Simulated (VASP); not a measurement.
# GaN (P6_3/mmc) in VASP: single point with r2SCAN

Aim: the single point of GaN with r2SCAN.

All numbers are computed with VASP 6.6.1; they aren't measurements. Logs are shortened: lines on timing, memory, paths and dates and some standing lists are left out, and cuts for length are marked.

### 1 The cell of the first run

The structure is hexagonal, space group P6_3/mmc (No. 194). Conventional cell: a = 2.937 Å, b = 2.937 Å, c = 4.982 Å, α = 90.00°, β = 90.00°, γ = 120.00°. Ga (site symmetry -3m) has 6 N at 2.10 Å and 2 Ga at 2.49 Å within 2.8 Å. N (site symmetry -6m2) has 6 Ga at 2.10 Å within 2.8 Å.

### 2 Single point, r2SCAN (9.31 Å³/atom)

Contents of POSCAR:

```
GaN
1.0
    2.9372297331      0.0000000000      0.0000000000
   -1.4686148666      2.5437155656      0.0000000000
    0.0000000000      0.0000000000      4.9820844113
Ga N
2 2
Direct
    0.0000000000      0.0000000000      0.0000000000
    0.0000000000      0.0000000000      0.5000000000
    0.3333333333      0.6666666667      0.2500000000
    0.6666666667      0.3333333333      0.7500000000
```

Contents of INCAR.step1:

```
SYSTEM = GaN
PREC = Accurate
ENCUT = 1460
ISMEAR = 0
SIGMA = 0.01
LREAL = .FALSE.
LASPH = .TRUE.
NELM = 120
NBANDS = 26
GGA = PE
ALGO = Normal
EDIFF = 1E-5
LWAVE = .TRUE.
LCHARG = .FALSE.
GGA_COMPAT = .FALSE.
```

Contents of INCAR.step2:

```
SYSTEM = GaN
PREC = Accurate
ENCUT = 1460
EDIFF = 1E-6
ISMEAR = 0
SIGMA = 0.01
LREAL = .FALSE.
LASPH = .TRUE.
NELM = 120
ALGO = Normal
ISIF = 2
LWAVE = .FALSE.
LCHARG = .FALSE.
METAGGA = R2SCAN
LMIXTAU = .TRUE.
NBANDS = 26
ISTART = 1
GGA_COMPAT = .FALSE.
```

Contents of KPOINTS:

```
regular mesh
0
G
  9 9 4
  0 0 0
```

Potentials or basis: VASP PAW PBE potentials, release 64 (Ga_d, N_h).

On the command line:

```bash
$ cat potpaw_PBE.64/Ga_d/POTCAR potpaw_PBE.64/N_h/POTCAR > POTCAR
$ cp INCAR.step1 INCAR
$ mpirun -np 1 vasp_std > vasp.out
$ cp INCAR.step2 INCAR
$ mpirun -np 1 vasp_std > vasp.out
```

OUTCAR:

```text
SYSTEM = GaN
   PREC = Accurate
   ENCUT = 1460
   EDIFF = 1E-6
   ISMEAR = 0
   LREAL = .FALSE.
   LASPH = .TRUE.
   NELM = 120
   ISIF = 2
   METAGGA = R2SCAN
   ISTART = 1

 ion  position               nearest neighbor table
   1  0.000  0.000  0.000-   3 2.10   4 2.10   4 2.10   3 2.10   4 2.10   3 2.10   2 2.49   2 2.49

   2  0.000  0.000  0.500-   3 2.10   4 2.10   4 2.10   3 2.10   4 2.10   3 2.10   1 2.49   1 2.49

   3  0.333  0.667  0.250-   1 2.10   2 2.10   1 2.10   2 2.10   1 2.10   2 2.10
   4  0.667  0.333  0.750-   1 2.10   2 2.10   1 2.10   2 2.10   1 2.10   2 2.10

  LATTYP: Found a hexagonal cell.
 ALAT       =     2.9372297331
 C/A-ratio  =     1.6961847945

  Lattice vectors:

 A1 = (   2.9372297331,   0.0000000000,   0.0000000000)
 A2 = (  -1.4686148666,   2.5437155656,   0.0000000000)
 A3 = (   0.0000000000,   0.0000000000,   4.9820844113)

Analysis of symmetry for initial positions (statically):
=====================================================================
 Subroutine PRICEL returns:
 Original cell was already a primitive cell.

 Routine SETGRP: Setting up the symmetry group for a
 hexagonal supercell.

 Subroutine GETGRP returns: Found 24 space group operations
 (whereof 12 operations were pure point group operations)
 out of a pool of 24 trial point group operations.

The static configuration has the point symmetry D_3d.
 The point group associated with its full space group is D_6h.

Analysis of symmetry for dynamics (positions and initial velocities):
=====================================================================
 Subroutine PRICEL returns:
 Original cell was already a primitive cell.

 Routine SETGRP: Setting up the symmetry group for a
 hexagonal supercell.

 Subroutine GETGRP returns: Found 24 space group operations
 (whereof 12 operations were pure point group operations)
 out of a pool of 24 trial point group operations.

The dynamic configuration has the point symmetry D_3d.
 The point group associated with its full space group is D_6h.

 Subroutine INISYM returns: Found 24 space group operations
 (whereof 12 operations are pure point group operations),
 and found     1 'primitive' translations

----------------------------------------------------------------------------------------

                                     Primitive cell

  volume of cell :      37.2235

  direct lattice vectors                    reciprocal lattice vectors
     2.937229733  0.000000000  0.000000000     0.340456856  0.196562857  0.000000000
    -1.468614867  2.543715566  0.000000000     0.000000000  0.393125715  0.000000000
     0.000000000  0.000000000  4.982084411     0.000000000  0.000000000  0.200719201

  length of vectors
     2.937229733  2.937229733  4.982084411     0.393125715  0.393125715  0.200719201

  position of ions in fractional coordinates (direct lattice)
     0.000000000  0.000000000  0.000000000
     0.000000000  0.000000000  0.500000000
     0.333333333  0.666666667  0.250000000
     0.666666667  0.333333333  0.750000000

  ion indices of the primitive-cell ions
   primitive index   ion index
                 1           1
                 2           2
                 3           3
                 4           4

----------------------------------------------------------------------------------------

 KPOINTS: regular mesh

Automatic generation of k-mesh.
 Grid dimensions read from file:
 generate k-points for:    9    9    4

 Generating k-lattice:

  Cartesian coordinates                     Fractional coordinates (reciprocal lattice)
     0.037828540  0.021840317  0.000000000     0.111111111  0.000000000  0.000000000
     0.000000000  0.043680635  0.000000000     0.000000000  0.111111111  0.000000000
     0.000000000  0.000000000  0.050179800     0.000000000  0.000000000  0.250000000

  Length of vectors
     0.043680635  0.043680635  0.050179800

  Shift w.r.t. Gamma in fractional coordinates (k-lattice)
     0.000000000  0.000000000  0.000000000

 Subroutine IBZKPT returns following result:
 ===========================================

 Found     36 irreducible k-points:

 Following reciprocal coordinates:
            Coordinates               Weight
  0.000000  0.000000  0.000000      1.000000
  0.111111  0.000000  0.000000      6.000000
  0.222222  0.000000  0.000000      6.000000
  0.333333  0.000000  0.000000      6.000000
  0.444444  0.000000  0.000000      6.000000
  0.111111  0.111111  0.000000      6.000000
[... 16 lines left out ...]
  0.333333  0.222222  0.250000     24.000000
  0.333333  0.333333  0.250000      4.000000
 [... further k-points ...]
   k-points           NKPTS =     36   k-points in BZ     NKDIM =     36   number of bands    NBANDS=     26
   number of dos      NEDOS =    301   number of ions     NIONS =      4
   total plane-waves  NPLWV = 102400
   dimension x,y,z NGX =    40 NGY =   40 NGZ =   64
   dimension x,y,z NGXF=    80 NGYF=   80 NGZF=  128
   ions per type =               2   2
   NGX,Y,Z   is equivalent  to a cutoff of  22.64, 22.64, 21.36 a.u.
   NGXF,Y,Z  is equivalent  to a cutoff of  45.28, 45.28, 42.71 a.u.
 SYSTEM =  GaN
   PREC   = accura    normal or accurate (medium, high low for compatibility)
   ISTART =      1    job   : 0-new  1-cont  2-samecut
   ICHARG =      0    charge: 1-file 2-atom 10-const
   ISPIN  =      1    spin polarized calculation?
   LNONCOLLINEAR =      F non collinear calculations
   LSORBIT =      F    spin-orbit coupling
   LASPH  =      T    aspherical Exc in radial PAW
   ENCUT  = 1460.0 eV 107.31 Ry   10.36 a.u.   9.15  9.15 15.52*2*pi/ulx,y,z
   NELM   =    120;   NELMIN=  2; NELMDL=  0     # of ELM steps
   EDIFF  = 0.1E-05   stopping-criterion for ELM
   LREAL  =      F    real-space projection
   EDIFFG = 0.1E-04   stopping-criterion for IOM
   NSW    =      0    number of steps for IOM
   IBRION =     -1    ionic relax: 0-MD 1-quasi-New 2-CG
   NFREE  =      0    steps in history (QN), initial steepest desc. (CG)
   ISIF   =      2    stress and relaxation
   ISYM   =      2    0-nonsym 1-usesym 2-fastsym
   POTIM  = 0.5000    time-step for ionic-motion
   TEBEG  =    0.0;   TEEND  =   0.0 temperature during run
   PSTRESS=    0.0 pullay stress
   NELECT =      36.0000    total number of electrons
   NUPDOWN=      -1.0000    fix difference up-down
   EMIN   =  10.00;   EMAX   =-10.00  energy-range for DOS
   EFERMI =   0.00;   METHOD = LEGACY
   ISMEAR =     0;   SIGMA  =   0.01  broadening in eV -4-tet -1-fermi 0-gaus
   EFERMI_NEDOS =   21; number of points for ismear=-14 and -15
   IALGO  =     38    algorithm
   IMIX   =      4    mixing-type and parameters
     AMIX     =   0.40;   BMIX     =  1.00
     AMIX_MAG =   1.60;   BMIX_MAG =  1.00
  volume/ion in A,a.u.               =       9.31        62.80
  Fermi-wavevector in a.u.,A,eV,Ry     =   1.618961  3.059393 35.661358  2.621036
  Thomas-Fermi vector in A             =   2.713140
   LORBIT       =      0    0 simple, 1 ext, 2 COOP (PROOUT), +10 PAW based schemes
   METAGGA = R2SCAN    functional components
   LHFCALC =     F    Hartree Fock is set to
   AEXX    =    0.0000 exact exchange contribution
   IVDW    =     0    specifies the selected vdW correction
   LEPSILON=     F    determine dielectric tensor
   LRPA    =     F    only Hartree local field effects (RPA)
 non-spin polarized calculation
 Gauss-broadening in eV      SIGMA  =   0.01
  energy-cutoff  :     1460.00
  volume of cell :       37.22
 maximum number of plane-waves:      4735
 NGX is ok and might be reduce to    40

 number of electron      36.0000001 magnetization

 Free energy of the ion-electron system (eV)
  ---------------------------------------------------
  ext. energy  EPLUGINS =         0.00000000
  ---------------------------------------------------
  free energy    TOTEN  =       -41.34139254 eV

  energy without entropy =      -41.34139254  energy(sigma->0) =      -41.34139254

 E-fermi :   8.4460     XC(G=0): -14.2421

 val. band max:        8.2922416429   @ k =   0.1111   0.0000   0.0000
 cond. band min:      10.3811164275   @ k =   0.3333   0.3333   0.0000
 fundamental gap:      2.0888747846
 Fermi energy:         8.4460316632

 k-point     1 :       0.0000    0.0000    0.0000
  band No.  band energies     occupation
      1     -10.0987      2.00000
      2      -7.1421      2.00000
      3      -6.7523      2.00000
      4      -6.5283      2.00000
      5      -6.5283      2.00000
      6      -6.3003      2.00000
[... 18 lines left out ...]
     25      23.2618      0.00000
     26      23.2618      0.00000

 k-point     2 :       0.1111    0.0000    0.0000
  band No.  band energies     occupation
      1      -9.8771      2.00000
      2      -7.4823      2.00000
      3      -6.7397      2.00000
      4      -6.5184      2.00000
      5      -6.3378      2.00000
      6      -6.2941      2.00000
[... 18 lines left out ...]
     25      21.9861      0.00000
     26      22.1380      0.00000

 k-point     3 :       0.2222    0.0000    0.0000
  band No.  band energies     occupation
      1      -9.2557      2.00000
      2      -7.8369      2.00000
      3      -6.7103      2.00000
      4      -6.5164      2.00000
      5      -6.3739      2.00000
      6      -6.3683      2.00000
[... 18 lines left out ...]
     25      20.2111      0.00000
     26      21.6726      0.00000

 k-point     4 :       0.3333    0.0000    0.0000
  band No.  band energies     occupation
      1      -8.5407      2.00000
      2      -7.8390      2.00000
      3      -6.6853      2.00000
      4      -6.5383      2.00000
      5      -6.4563      2.00000
      6      -6.4244      2.00000
[... 18 lines left out ...]
     25      19.8666      0.00000
     26      23.1170      0.00000
[... 496 lines left out ...]
      1      -8.0643      2.00000
      2      -8.0294      2.00000
      3      -6.6279      2.00000
      4      -6.4484      2.00000
      5      -6.3955      2.00000
      6      -6.3190      2.00000
[... 18 lines left out ...]
     25      20.1275      0.00000
     26      22.7118      0.00000

 k-point    23 :       0.3333    0.2222    0.2500
  band No.  band energies     occupation
      1      -8.0799      2.00000
      2      -7.7418      2.00000
      3      -6.6206      2.00000
      4      -6.4651      2.00000
      5      -6.4125      2.00000
      6      -6.2866      2.00000
[... 18 lines left out ...]
     25      20.4642      0.00000
     26      22.4536      0.00000

 k-point    24 :       0.3333    0.3333    0.2500
  band No.  band energies     occupation
      1      -7.8935      2.00000
      2      -7.8935      2.00000
      3      -6.6127      2.00000
      4      -6.4118      2.00000
      5      -6.4118      2.00000
      6      -6.2825      2.00000
[... 18 lines left out ...]
     25      20.2461      0.00000
     26      22.5327      0.00000

 [... further k-points ...]
[... 5 lines left out ...]
  --------------------------------------------------------------------------------------
  -------------------------------------------------------------------------------------
  Total        1.9227038      1.9227038      2.2536835     -0.0000000      0.0000000      0.0000000
  in kB       82.7571300     82.7571300     97.0031792     -0.0000000      0.0000000      0.0000000
  external PRESSURE =      87.5058131 kB  Pullay stress =       0.0000000 kB

 VOLUME and BASIS-vectors are now :
 -----------------------------------------------------------------------------
  energy-cutoff  :     1460.00
  volume of cell :       37.22
      direct lattice vectors                 reciprocal lattice vectors
     2.937229733  0.000000000  0.000000000     0.340456856  0.196562857  0.000000000
    -1.468614867  2.543715566  0.000000000     0.000000000  0.393125715  0.000000000
     0.000000000  0.000000000  4.982084411     0.000000000  0.000000000  0.200719201

 POSITION                                       TOTAL-FORCE (eV/Angst)
 -----------------------------------------------------------------------------------
      0.00000      0.00000      0.00000        -0.000000      0.000000      0.000000
      0.00000      0.00000      2.49104        -0.000000      0.000000      0.000000
     -0.00000      1.69581      1.24552        -0.000000      0.000000      0.000000
      1.46861      0.84791      3.73656         0.000000     -0.000000     -0.000000
 -----------------------------------------------------------------------------------
    total drift:                                0.000000     -0.000000     -0.000000

  FREE ENERGIE OF THE ION-ELECTRON SYSTEM (eV)
  ---------------------------------------------------
  free  energy   TOTEN  =       -41.3413925429 eV

  energy  without entropy=      -41.3413925429  energy(sigma->0) =      -41.34139254
```

Wall time 6.6 min (1 thread of Intel Xeon Platinum 8488C (Sapphire Rapids), shared host); peak memory 0.43 GiB.

Results:

| Item | Value |
| --- | --- |
| Free energy | -41.3414 eV |
| Pressure | 8.8 GPa |
| Band gap on the k mesh | 2.09 eV (least direct gap 2.63 eV) |

Levels at points of the mesh, in eV from the valence-band top:
| k point | band 15 | band 16 | band 17 | band 18 | band 19 | band 20 | band 21 | band 22 |
| --- | --- | --- | --- | --- | --- | --- | --- | --- |
| (0.00, 0.00, 0.00) | -0.60 | -0.60 | -0.11 | -0.11 | 2.53 | 5.38 | 10.59 | 11.43 |
| (0.00, 0.00, 0.50) | -0.32 | -0.32 | -0.32 | -0.32 | 5.24 | 5.24 | 10.29 | 10.29 |

Caveat: the cell stands under pressure; the PAW data sets were made with another functional, which shifts forces and pressure a little. A k mesh can miss the band edges.
